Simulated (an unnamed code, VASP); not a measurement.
## Two plane-wave programs on ZnO

```xyz
8
Lattice="3.2429 0.0000 0.0000 0.0000 5.1928 0.0000 0.0000 0.0000 5.5998" Properties=species:S:1:pos:R:3 pbc="T T T"
Zn    1.6215    0.0000    0.0000
Zn    3.2429    2.5964    0.9333
Zn    3.2429    0.0000    2.7999
Zn    1.6215    2.5964    3.7331
O     1.6215    3.2351    0.0000
O     3.2429    0.6387    0.9333
O     3.2429    3.2351    2.7999
O     1.6215    0.6387    3.7331
```

Alike in both runs: task single point; functional PBEsol; k mesh 6 × 4 × 4; occupations gaussian, width 0.1 eV; no spin polarisation.

```csv
,VASP,unnamed code
version,VASP 6.6.1,unnamed code
potentials or method,"VASP PAW PBE potentials, release 64 (Zn, O)","scalar-relativistic, plane waves, PAW"
plane-wave cutoff (eV),600,420
valence electrons in the cell,72,72
```

|  | VASP | unnamed code | unnamed code less VASP |
| --- | --- | --- | --- |
| gap on the k mesh at the Fermi level (eV) | 0.70 | 0.71 | +0.011 |
| least direct gap on the mesh (eV) | 0.70 | 0.71 | +0.011 |
| pressure (GPa) | 0.7 | 0.0 | -0.66 |
| rms of the force components (eV/Å) | 0.079 | 0.076 | -0.0031 |

VASP's potentials were made for PBE, not for PBEsol, and the unnamed code warns of the same on its side. The unnamed code's warnings: structure snapped to symmetry.

Time and hardware:

|  | VASP | unnamed code |
| --- | --- | --- |
| wall time | not given | 4.8 s |
| run on | 1 core | 4 threads |
| processor | virtual AMD Turin | Intel Xeon Platinum 8375C (Ice Lake) |
| launch command | `mpirun -np 1 vasp_std > vasp.out` | `dft run input.yaml --threads 4 --pin off --max-ram 11264MiB --backend cpu --events-out ev --progress --plain --runs-dir out` |

Each time is that of a single run on a host shared with other jobs, which can slow it. A run may also have computed things that aren't shown. The unnamed code was a development build.
